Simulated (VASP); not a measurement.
# HfGa2Te3 (R-3m) in VASP: further runs, part 2 of 2

VASP 6.6.1. The steps go on from the part before.

## 4. Relaxation of cell and atoms, PBE

This run uses another cell than the first one, of 31.49 Å³/atom.

Contents of INCAR:

```
SYSTEM = HfGa2Te3
PREC = Accurate ; ENCUT = 600
EDIFF = 1E-6 ; ISMEAR = 0
SIGMA = 0.1 ; LREAL = .False.
LASPH = .True. ; NELM = 60
ALGO = Normal ; ISIF = 3
LWAVE = .False. ; LCHARG = .False.
GGA = PE ; IBRION = 2
NSW = 100 ; EDIFFG = -0.01
```

Contents of KPOINTS:

```
Automatic mesh
0
Gamma
  6 6 6
  0 0 0
```

Contents of POSCAR:

```
HfGa2Te3
1.0
    3.9689699244      2.2914858554      3.4618996914
   -3.9689699244      2.2914858554      3.4618996914
    0.0000000000     -4.5829717074      3.4618996937
Hf Ga Te
1 2 3
Direct
    0.0000000000      0.0000000000      0.0000000000
    0.6458162366      0.6458162366      0.6458162366
    0.3541837634      0.3541837634      0.3541837634
    0.0000000000      0.5000000000      0.0000000000
    0.5000000000      0.0000000000      0.0000000000
    0.0000000000      0.0000000000      0.5000000000
```

Potentials or basis: VASP PAW PBE potentials, release 64 (Hf_pv, Ga_d, Te).

Run with:

```sh
$ cat potpaw_PBE.64/Hf_pv/POTCAR potpaw_PBE.64/Ga_d/POTCAR potpaw_PBE.64/Te/POTCAR > POTCAR
$ mpirun -np 1 vasp_std > vasp.out
```

OUTCAR:

```text
SYSTEM = HfGa2Te3
   PREC = Accurate
   ENCUT = 600
   EDIFF = 1E-6
   ISMEAR = 0
   LREAL = .False.
   LASPH = .True.
   NELM = 60
   ISIF = 3
   GGA = PE
   IBRION = 2
   NSW = 100
   EDIFFG = -0.01

 ion  position               nearest neighbor table
   1  0.000  0.000  0.000-   4 2.87   5 2.87   4 2.87   5 2.87   6 2.87   6 2.87
   2  0.646  0.646  0.646-   6 3.01   5 3.01   4 3.01
   3  0.354  0.354  0.354-   6 3.01   5 3.01   4 3.01
   4  0.000  0.500  0.000-   1 2.87   1 2.87   3 3.01   2 3.01
   5  0.500  0.000  0.000-   1 2.87   1 2.87   3 3.01   2 3.01
   6  0.000  0.000  0.500-   1 2.87   1 2.87   3 3.01   2 3.01

  LATTYP: Found a trigonal (rhomboedric) cell.
 ALAT       =     5.7435510931
 COS(alpha) =     0.0449532434

  Lattice vectors:

 A1 = (   3.9689699244,   2.2914858554,   3.4618996914)
 A2 = (  -3.9689699244,   2.2914858554,   3.4618996914)
 A3 = (   0.0000000000,  -4.5829717074,   3.4618996937)

Analysis of symmetry for initial positions (statically):
=====================================================================
 Subroutine PRICEL returns:
 Original cell was already a primitive cell.
[... 185 lines left out ...]
  Direction    XX          YY          ZZ          XY          YZ          ZX
  --------------------------------------------------------------------------------------
  -------------------------------------------------------------------------------------
  Total       -0.1245604     -0.1245604     -0.1240886      0.0000000      0.0000000      0.0000000
  in kB       -1.0564037     -1.0564037     -1.0524026      0.0000000      0.0000000      0.0000000
  external PRESSURE =      -1.0550700 kB  Pullay stress =       0.0000000 kB
[... 187 lines left out ...]
--------------------------------------- Ionic step        6  -------------------------------------------

 number of electron      54.0000023 magnetization

 Free energy of the ion-electron system (eV)
  ---------------------------------------------------
  ext. energy  EPLUGINS =         0.00000000
  ---------------------------------------------------
  free energy    TOTEN  =       -26.79643742 eV

  energy without entropy =      -26.78884102  energy(sigma->0) =      -26.79263922

 E-fermi :   4.2293     XC(G=0):  -9.0580

 val. band max:        4.2223798291   @ k =   0.5000   0.0000   0.0000
 cond. band min:       4.2363872905   @ k =   0.5000   0.5000   0.3333
 fundamental gap:      0.0140074614
 Fermi energy:         4.2292722284

 k-point     1 :       0.0000    0.0000    0.0000
  band No.  band energies     occupation
      1     -27.7343      2.00000
      2     -27.7343      2.00000
      3     -27.7042      2.00000
      4     -10.5317      2.00000
      5     -10.5131      2.00000
      6     -10.5131      2.00000
[... 829 lines left out ...]
     31       6.3760      0.00000
     32       6.7698      0.00000

 [... further k-points ...]

------------------------ aborting loop because EDIFF is reached ----------------------------------------

  FORCE on cell =-STRESS in cart. coord.  units (eV):
  Direction    XX          YY          ZZ          XY          YZ          ZX
  --------------------------------------------------------------------------------------
  -------------------------------------------------------------------------------------
  Total        0.0058913      0.0058913      0.0271627      0.0000000      0.0000000      0.0000000
  in kB        0.0500990      0.0500990      0.2309889      0.0000000      0.0000000      0.0000000
  external PRESSURE =       0.1103956 kB  Pullay stress =       0.0000000 kB
[... 21 lines left out ...]
  FREE ENERGIE OF THE ION-ELECTRON SYSTEM (eV)
  ---------------------------------------------------
  free  energy   TOTEN  =       -26.7964374208 eV

  energy  without entropy=      -26.7888410206  energy(sigma->0) =      -26.79263922

 reached required accuracy - stopping structural energy minimisation
```

Run time: 9.7 min. Hardware: 1 thread of Intel Xeon Platinum 8259CL at 2.50GHz (Skylake/Cascade Lake), shared host; peak memory 0.5 GiB.

What came out:

```yaml
Free_energy: -26.7964 eV
Relaxed_volume: 31.40 Å³/atom
Relaxed_cell: a = 5.738 Å, b = 5.738 Å, c = 5.738 Å, α = 87.42°, β = 87.42°, γ = 87.42°
Space_group_after_relaxing_to_0.1_Å: R-3m (No. 166)
Energy_gained_by_relaxing: 0.0 meV/atom
Ionic_steps: 6
Pressure_after_relaxing: 0.0 GPa
Largest_force_after_relaxing: 0.008 eV/Å
Band_gap_on_the_k_mesh: zero (bands 27 and 28 overlap by 0.33 eV)
```

Forces on the atoms (eV/Å):
```
Hf   0.000  0.000  0.000
Ga   0.000  0.000 -0.008
Ga   0.000  0.000  0.008
Te   0.000  0.000  0.000
Te   0.000  0.000  0.000
Te   0.000  0.000  0.000
```

The path:
```csv
step,energy change (eV),largest force (eV/Å),pressure (GPa),volume (Å³)
1,0.0000,0.0039,-0.11,188.91
2,-0.0002,0.0116,0.03,188.35
3,-0.0002,0.0110,-0.01,188.43
4,-0.0002,0.0105,0.01,188.41
5,-0.0002,0.0111,-0.01,188.42
6,-0.0002,0.0080,0.01,188.41
```

Final structure:
```yaml
crystal:
  lattice:
    - [3.96515, 2.28928, 3.45926]
    - [-3.96515, 2.28928, 3.45926]
    - [0.00000, -4.57856, 3.45926]
  atoms:
    - { symbol: Hf, position: [0.00000, 0.00000, 0.00000] }
    - { symbol: Ga, position: [0.64575, 0.64575, 0.64575] }
    - { symbol: Ga, position: [0.35425, 0.35425, 0.35425] }
    - { symbol: Te, position: [0.00000, 0.50000, 0.00000] }
    - { symbol: Te, position: [0.50000, 0.00000, 0.00000] }
    - { symbol: Te, position: [0.00000, 0.00000, 0.50000] }
```

Levels at points of the mesh, in eV from the Fermi level:
| k point | band 25 | band 26 | band 27 | band 28 | band 29 | band 30 |
| --- | --- | --- | --- | --- | --- | --- |
| (0.00, 0.00, 0.00) | -0.77 | -0.60 | -0.60 | 0.08 | 0.08 | 0.84 |
| (0.50, 0.00, 0.00) | -1.24 | -1.10 | -0.67 | -0.01 | 1.16 | 1.53 |
| (0.50, 0.50, 0.00) | -2.10 | -1.16 | -0.31 | 1.47 | 1.62 | 1.83 |
| (0.50, 0.50, 0.50) | -0.49 | -0.37 | 0.26 | 1.06 | 1.62 | 1.62 |

Caveat: spin-orbit coupling is left out, which moves the levels of the heavy elements.

## 5. The runs side by side

| task | cell | k mesh | cutoff (eV) | gap on the mesh (eV) | pressure (GPa) | largest force (eV/Å) |
| --- | --- | --- | --- | --- | --- | --- |
| single point | a = 6.112 Å, angles 61.6°, 6 atoms, atomic positions A | 3 × 3 × 3 | 520 | none | -1.2 | 0.11 |
| single point | a = 5.744 Å, angles 87.4°, 6 atoms, atomic positions B | 6 × 6 × 6 | 520 | none | -0.1 | - |
| relaxation of cell and atoms | relaxed from a = 5.744 Å, angles 87.4°, 6 atoms, atomic positions B | 6 × 6 × 6 | 600 | none | 0.0 | 0.01 |

Alike in all rows: level PBE; potentials or basis VASP PAW PBE potentials, release 64 (Hf_pv, Ga_d, Te); no spin polarisation; smearing gaussian 0.1 eV.

Caveats: some runs use coarse meshes; spin-orbit coupling is left out, which moves the levels of the heavy elements.

Total energies depend on the potentials used, so only differences within one code and one set of settings carry meaning.

The gap in the log of VASP goes by the Fermi energy; the results here count the filled bands.